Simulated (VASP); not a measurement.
# Co (Fd-3m) in VASP: a series of runs

The runs below take Co through relaxation of cell and atoms, single point, with BLYP.

All numbers are computed with VASP 6.6.1; they aren't measurements. Logs are shortened: lines on timing, memory, paths and dates and some standing lists are left out, and cuts for length are marked.

## (1) The cell of the first run

Symmetry: Fd-3m, No. 227, cubic system. Conventional cell: a = 4.927 Å, b = 4.927 Å, c = 4.927 Å, α = 90.00°, β = 90.00°, γ = 90.00°. Co (site symmetry -43m) has 4 Co at 2.13 Å within 2.8 Å.

This isn't the form of Co at room conditions, which is hcp.

## (2) Relaxation of cell and atoms, BLYP, collinear spin, antiferromagnetic start

The input, INCAR:

```
SYSTEM = Co
AGGAC    = 1.0          
AGGAX    = 1.0          
ALDAC    = 0.0          
ALDAX    = 1.0          
ALGO     = Normal         ! electronic algorithm
EDIFF    = 1E-6           ! SCF threshold, eV
EDIFFG   = -0.01          ! ionic threshold
ENCUT    = 600            ! plane-wave cutoff, eV
GGA      = B5             ! functional
IBRION   = 2              ! ionic algorithm
ISIF     = 3              ! what is computed and relaxed
ISMEAR   = -1             ! smearing method
ISPIN    = 2              ! spin polarisation
LASPH    = .TRUE.         ! aspherical terms in the spheres
LCHARG   = .FALSE.        ! write CHGCAR
LMAXMIX  = 4              ! l up to which the mixer works
LORBIT   = 11             ! projections on sites
LREAL    = .FALSE.        ! projectors in reciprocal space
LWAVE    = .FALSE.        ! write WAVECAR
MAGMOM   = 1.7 -1.7       ! initial moments
NELM     = 150            ! most SCF steps
NSW      = 80             ! ionic steps
PREC     = Accurate       ! precision mode
SIGMA    = 0.05           ! smearing width, eV
```

The input, KPOINTS:

```
k-points
0
G
  11 11 11
  0 0 0
```

The input, POSCAR:

```
Co
1.0
    0.0000000000      2.4634331982      2.4634331982
    2.4634331982      0.0000000000      2.4634331982
    2.4634331982      2.4634331982      0.0000000000
Co
2
Direct
    0.1250000000      0.1250000000      0.1250000000
    0.8750000000      0.8750000000      0.8750000000
```

Potentials or basis: VASP PAW PBE potentials, release 64 (Co).

On the command line:

```
> cat potpaw_PBE.64/Co/POTCAR > POTCAR
> mpirun -np 1 vasp_std > vasp.out
```

OUTCAR:

```text
SYSTEM = Co
   EDIFF = 1E-6
   EDIFFG = -0.01
   ENCUT = 600
   GGA = B5
   IBRION = 2
   ISIF = 3
   ISMEAR = -1
   ISPIN = 2
   LASPH = .TRUE.
   LORBIT = 11
   LREAL = .FALSE.
   NELM = 150
   NSW = 80
   PREC = Accurate

 ion  position               nearest neighbor table
   1  0.125  0.125  0.125-   2 2.13   2 2.13   2 2.13   2 2.13
   2  0.875  0.875  0.875-   1 2.13   1 2.13   1 2.13   1 2.13

  LATTYP: Found a face centered cubic cell.
 ALAT       =     4.9268663964

  Lattice vectors:

 A1 = (   0.0000000000,   2.4634331982,   2.4634331982)
 A2 = (   2.4634331982,   0.0000000000,   2.4634331982)
 A3 = (   2.4634331982,   2.4634331982,   0.0000000000)

Analysis of symmetry for initial positions (statically):
=====================================================================
 Subroutine PRICEL returns:
 Original cell was already a primitive cell.

 Routine SETGRP: Setting up the symmetry group for a
 face centered cubic supercell.

 Subroutine GETGRP returns: Found 48 space group operations
 (whereof 12 operations were pure point group operations)
 out of a pool of 48 trial point group operations.

The static configuration has the point symmetry D_3d.
 The point group associated with its full space group is O_h .

Analysis of symmetry for dynamics (positions and initial velocities):
=====================================================================
 Subroutine PRICEL returns:
 Original cell was already a primitive cell.

 Routine SETGRP: Setting up the symmetry group for a
 face centered cubic supercell.

 Subroutine GETGRP returns: Found 48 space group operations
 (whereof 12 operations were pure point group operations)
 out of a pool of 48 trial point group operations.

The dynamic configuration has the point symmetry D_3d.
 The point group associated with its full space group is O_h .

Analysis of structural, dynamic, and magnetic symmetry:
=====================================================================
 Subroutine PRICEL returns:
 Original cell was already a primitive cell.

 Routine SETGRP: Setting up the symmetry group for a
 face centered cubic supercell.

 Subroutine GETGRP returns: Found 48 space group operations
 (whereof 12 operations were pure point group operations)
 out of a pool of 48 trial point group operations.

The overall configuration has the point symmetry D_3d.
 The point group associated with its full space group is O_h .

 Subroutine INISYM returns: Found 48 space group operations
 (whereof 12 operations are pure point group operations),
 and found     1 'primitive' translations

----------------------------------------------------------------------------------------

                                     Primitive cell

  volume of cell :      29.8987

  direct lattice vectors                    reciprocal lattice vectors
     0.000000000  2.463433198  2.463433198    -0.202968767  0.202968767  0.202968767
     2.463433198  0.000000000  2.463433198     0.202968767 -0.202968767  0.202968767
     2.463433198  2.463433198  0.000000000     0.202968767  0.202968767 -0.202968767

  length of vectors
     3.483820639  3.483820639  3.483820639     0.351552218  0.351552218  0.351552218

  position of ions in fractional coordinates (direct lattice)
     0.125000000  0.125000000  0.125000000
     0.875000000  0.875000000  0.875000000

  ion indices of the primitive-cell ions
   primitive index   ion index
                 1           1
                 2           2

----------------------------------------------------------------------------------------

 KPOINTS: k-points

Automatic generation of k-mesh.
 Grid dimensions read from file:
 generate k-points for:   11   11   11

 Generating k-lattice:

  Cartesian coordinates                     Fractional coordinates (reciprocal lattice)
    -0.018451706  0.018451706  0.018451706     0.090909091  0.000000000  0.000000000
     0.018451706 -0.018451706  0.018451706     0.000000000  0.090909091  0.000000000
     0.018451706  0.018451706 -0.018451706     0.000000000  0.000000000  0.090909091

  Length of vectors
     0.031959293  0.031959293  0.031959293

  Shift w.r.t. Gamma in fractional coordinates (k-lattice)
     0.000000000  0.000000000  0.000000000

 Subroutine IBZKPT returns following result:
 ===========================================

 Found     56 irreducible k-points:

 Following reciprocal coordinates:
            Coordinates               Weight
  0.000000  0.000000  0.000000      1.000000
  0.090909  0.000000  0.000000      8.000000
  0.181818  0.000000  0.000000      8.000000
  0.272727  0.000000  0.000000      8.000000
  0.363636  0.000000  0.000000      8.000000
  0.454545  0.000000  0.000000      8.000000
[... 16 lines left out ...]
 -0.272727  0.181818  0.000000     24.000000
 -0.181818  0.181818  0.000000     12.000000
 [... further k-points ...]
   k-points           NKPTS =     56   k-points in BZ     NKDIM =     56   number of bands    NBANDS=     13
   number of dos      NEDOS =    301   number of ions     NIONS =      2
   total plane-waves  NPLWV =  21952
   dimension x,y,z NGX =    28 NGY =   28 NGZ =   28
   dimension x,y,z NGXF=    56 NGYF=   56 NGZF=   56
   ions per type =               2
   NGX,Y,Z   is equivalent  to a cutoff of  13.36, 13.36, 13.36 a.u.
   NGXF,Y,Z  is equivalent  to a cutoff of  26.72, 26.72, 26.72 a.u.
 SYSTEM =  Co
   PREC   = accura    normal or accurate (medium, high low for compatibility)
   ISTART =      0    job   : 0-new  1-cont  2-samecut
   ICHARG =      2    charge: 1-file 2-atom 10-const
   ISPIN  =      2    spin polarized calculation?
   LNONCOLLINEAR =      F non collinear calculations
   LSORBIT =      F    spin-orbit coupling
   LASPH  =      T    aspherical Exc in radial PAW
   ENCUT  =  600.0 eV  44.10 Ry    6.64 a.u.   6.96  6.96  6.96*2*pi/ulx,y,z
   NELM   =    150;   NELMIN=  2; NELMDL= -5     # of ELM steps
   EDIFF  = 0.1E-05   stopping-criterion for ELM
   LREAL  =      F    real-space projection
   EDIFFG = -.1E-01   stopping-criterion for IOM
   NSW    =     80    number of steps for IOM
   IBRION =      2    ionic relax: 0-MD 1-quasi-New 2-CG
   NFREE  =      1    steps in history (QN), initial steepest desc. (CG)
   ISIF   =      3    stress and relaxation
   ISYM   =      2    0-nonsym 1-usesym 2-fastsym
   POTIM  = 0.5000    time-step for ionic-motion
   TEBEG  =    0.0;   TEEND  =   0.0 temperature during run
   PSTRESS=    0.0 pullay stress
   NELECT =      18.0000    total number of electrons
   NUPDOWN=      -1.0000    fix difference up-down
   EMIN   =  10.00;   EMAX   =-10.00  energy-range for DOS
   EFERMI =   0.00;   METHOD = LEGACY
   ISMEAR =    -1;   SIGMA  =   0.05  broadening in eV -4-tet -1-fermi 0-gaus
   EFERMI_NEDOS =   21; number of points for ismear=-14 and -15
   IALGO  =     38    algorithm
   IMIX   =      4    mixing-type and parameters
     AMIX     =   0.40;   BMIX     =  1.00
     AMIX_MAG =   1.60;   BMIX_MAG =  1.00
  volume/ion in A,a.u.               =      14.95       100.88
  Fermi-wavevector in a.u.,A,eV,Ry     =   1.382340  2.612244 25.998882  1.910864
  Thomas-Fermi vector in A             =   2.507040
   LORBIT       =     11    0 simple, 1 ext, 2 COOP (PROOUT), +10 PAW based schemes
   GGA     = B5    functional components
   LHFCALC =     F    Hartree Fock is set to
   AEXX    =    0.0000 exact exchange contribution
   IVDW    =     0    specifies the selected vdW correction
   LEPSILON=     F    determine dielectric tensor
   LRPA    =     F    only Hartree local field effects (RPA)
 conjugate gradient relaxation of ions
 spin polarized calculation
  energy-cutoff  :      600.00
  volume of cell :       29.90
 maximum number of plane-waves:      1010
   NGX = 13   NGY = 13   NGZ = 13

--------------------------------------- Ionic step        1  -------------------------------------------

 number of electron      17.9999993 magnetization      -0.0000000

 number of electron      17.9999993 magnetization       0.0000000

 Free energy of the ion-electron system (eV)
  ---------------------------------------------------
  ext. energy  EPLUGINS =         0.00000000
  ---------------------------------------------------
  free energy    TOTEN  =       -10.10940420 eV

  energy without entropy =      -10.07182628  energy(sigma->0) =      -10.09061524

------------------------ aborting loop because EDIFF is reached ----------------------------------------

  FORCE on cell =-STRESS in cart. coord.  units (eV):
  Direction    XX          YY          ZZ          XY          YZ          ZX
  --------------------------------------------------------------------------------------
  -------------------------------------------------------------------------------------
  Total        0.8790436      0.8790436      0.8790436      0.0000000      0.0000000      0.0000000
  in kB       47.1051776     47.1051776     47.1051776      0.0000000      0.0000000      0.0000000
  external PRESSURE =      47.1051776 kB  Pullay stress =       0.0000000 kB
[... 61 lines left out ...]
--------------------------------------- Ionic step        3  -------------------------------------------

 number of electron      18.0000010 magnetization      -0.0000000

 number of electron      18.0000010 magnetization       0.0000000

 Free energy of the ion-electron system (eV)
  ---------------------------------------------------
  ext. energy  EPLUGINS =         0.00000000
  ---------------------------------------------------
  free energy    TOTEN  =       -10.12518055 eV

  energy without entropy =      -10.08517452  energy(sigma->0) =      -10.10517754

 E-fermi :   6.3320     XC(G=0): -10.5098

 val. band max:        6.3239968089   @ k =   0.4545   0.2727   0.0000
 cond. band min:       6.3344334577   @ k =   0.1818   0.1818   0.0000
 fundamental gap:      0.0104366488
 Fermi energy:         6.3320479736

 spin component 1

 k-point     1 :       0.0000    0.0000    0.0000
  band No.  band energies     occupation
      1      -0.2210      1.00000
      2       3.4543      1.00000
      3       3.4543      1.00000
      4       3.6109      1.00000
      5       3.6109      1.00000
      6       3.6109      1.00000
      7       5.3209      1.00000
      8       5.3209      1.00000
      9       5.3209      1.00000
     10       6.5673      0.00897
     11       6.5673      0.00897
     12      19.2770      0.00000
     13      19.2770      0.00000
[... 353 lines left out ...]
 k-point    24 :      -0.1818    0.1818    0.0000
  band No.  band energies     occupation
      1       1.3469      1.00000
      2       3.1336      1.00000
      3       3.4853      1.00000
      4       3.5874      1.00000
      5       3.8449      1.00000
      6       4.2216      1.00000
      7       4.8673      1.00000
      8       5.0921      1.00000
      9       5.7910      0.99998
     10       6.2639      0.79619
     11       6.6943      0.00071
     12      12.5830      0.00000
     13      12.7581      0.00000

 [... further k-points ...]

 spin component 2

 k-point     1 :       0.0000    0.0000    0.0000
  band No.  band energies     occupation
      1      -0.2210      1.00000
      2       3.4543      1.00000
      3       3.4543      1.00000
      4       3.6109      1.00000
      5       3.6109      1.00000
      6       3.6109      1.00000
      7       5.3209      1.00000
      8       5.3209      1.00000
      9       5.3209      1.00000
     10       6.5673      0.00897
     11       6.5673      0.00897
     12      19.2770      0.00000
     13      19.2770      0.00000
[... 397 lines left out ...]
  FREE ENERGIE OF THE ION-ELECTRON SYSTEM (eV)
  ---------------------------------------------------
  free  energy   TOTEN  =       -10.1251805541 eV

  energy  without entropy=      -10.0851745176  energy(sigma->0) =      -10.10517754

 reached required accuracy - stopping structural energy minimisation

 total charge

# of ion       s       p       d       tot
------------------------------------------
    1        0.538   0.373   7.379   8.290
    2        0.538   0.373   7.379   8.290
--------------------------------------------------
tot          1.076   0.746  14.758  16.580

 magnetization (x)

# of ion       s       p       d       tot
------------------------------------------
    1       -0.000  -0.000  -0.000  -0.000
    2        0.000   0.000   0.000   0.000
--------------------------------------------------
tot          0.000   0.000   0.000   0.000
```

Wall time 95 s (1 thread of Intel Xeon Platinum 8488C (Sapphire Rapids), shared host); peak memory 0.19 GiB.

What came out:

* Free energy: -10.1252 eV
* Relaxed volume: 15.51 Å³/atom
* Relaxed cell: a = 3.527 Å, b = 3.527 Å, c = 3.527 Å, α = 60.00°, β = 60.00°, γ = 60.00°
* Space group after relaxing (to 0.1 Å): Fd-3m (No. 227)
* Energy gained by relaxing: 7.9 meV/atom
* Ionic steps: 3
* Pressure after relaxing: 0.0 GPa
* Band gap on the k mesh: zero (filled and empty bands overlap)
* Net moment: 0.00 μB per cell
* Valence electrons inside the program's atomic spheres: Co 8.29

Step by step:
| step | energy change (eV) | largest force (eV/Å) | pressure (GPa) | volume (Å³) |
| --- | --- | --- | --- | --- |
| 1 | 0.0000 | 0.0000 | 4.71 | 29.90 |
| 2 | -0.0087 | 0.0000 | -2.72 | 31.84 |
| 3 | -0.0158 | 0.0000 | 0.05 | 31.03 |

Final structure:
```
Co
1.0
     0.00000    2.49406    2.49406
     2.49406    0.00000    2.49406
     2.49406    2.49406    0.00000
Co
2
Cartesian
  0.6235 0.6235 0.6235
  4.3646 4.3646 4.3646
```

Levels at points of the mesh, in eV from the Fermi level:
Spin up:
```
           k point  band 7  band 8  band 9  band 10  band 11  band 12
(0.00, 0.00, 0.00)   -1.01   -1.01   -1.01     0.24     0.24    12.94
```
Spin down:
```
           k point  band 6  band 7  band 8  band 9  band 10  band 11  band 12  band 13
(0.00, 0.00, 0.00)   -2.72   -1.01   -1.01   -1.01     0.24     0.24    12.94    12.94
```

Caveat: the moments typed at the start vanished in this run; the PAW data sets were made with another functional, which shifts forces and pressure a little.

## (3) Single point, BLYP, collinear spin, ferromagnetic start

This run uses another cell than the first one, of 17.14 Å³/atom.

The input, INCAR:

```
  AGGAC = 1.0
  AGGAX = 1.0
  ALDAC = 0.0
  ALDAX = 1.0
  ALGO = Normal
  EDIFF = 1E-7
  ENCUT = 520
  GGA = B5
  ISIF = 2
  ISMEAR = -1
  ISPIN = 2
  LASPH = T
  LCHARG = F
  LMAXMIX = 4
  LORBIT = 11
  LREAL = F
  LWAVE = F
  MAGMOM = -1.731 -1.731
  NBANDS = 20
  NELM = 150
  PREC = Accurate
  SIGMA = 0.05
```

The input, KPOINTS:

```
k-points
0
Gamma
  17 17 17
```

The input, POSCAR:

```
Co
1.0
    0.0000000000      2.5781796426      2.5781796426
    2.5781796426      0.0000000000      2.5781796426
    2.5781796426      2.5781796426      0.0000000000
Co
2
Direct
    0.1250000000      0.1250000000      0.1250000000
    0.8750000000      0.8750000000      0.8750000000
```

Potentials or basis: VASP PAW PBE potentials, release 64 (Co).

On the command line:

```
> cat potpaw_PBE.64/Co/POTCAR > POTCAR
> mpirun -np 1 vasp_std > vasp.out
```

Run time: 3.8 min. Hardware: 1 thread of Intel Xeon Platinum 8488C (Sapphire Rapids), shared host; peak memory 0.28 GiB.

It converged, with:

```
Free energy                                           : -10.2862 eV
Pressure                                              : -0.2 GPa
Net moment                                            : -3.42 μB per cell
Site moments                                          : Co -1.70 μB
Valence electrons inside the program's atomic spheres : Co 8.16
```

Levels at points of the mesh, in eV from the Fermi level:
Spin up:
| k point | band 4 | band 5 | band 6 | band 7 | band 8 | band 9 | band 10 | band 11 |
| --- | --- | --- | --- | --- | --- | --- | --- | --- |
| (0.00, 0.00, 0.00) | -1.61 | -1.59 | -1.59 | 0.01 | 0.01 | 0.01 | 1.34 | 1.34 |
Spin down:
| k point | band 7 | band 8 | band 9 | band 10 | band 11 | band 12 | band 13 | band 14 | band 15 | band 16 |
| --- | --- | --- | --- | --- | --- | --- | --- | --- | --- | --- |
| (0.00, 0.00, 0.00) | -1.55 | -1.55 | -1.55 | -0.66 | -0.66 | 11.79 | 11.79 | 11.79 | 12.22 | 12.22 |

Caveat: the PAW data sets were made with another functional, which shifts forces and pressure a little.
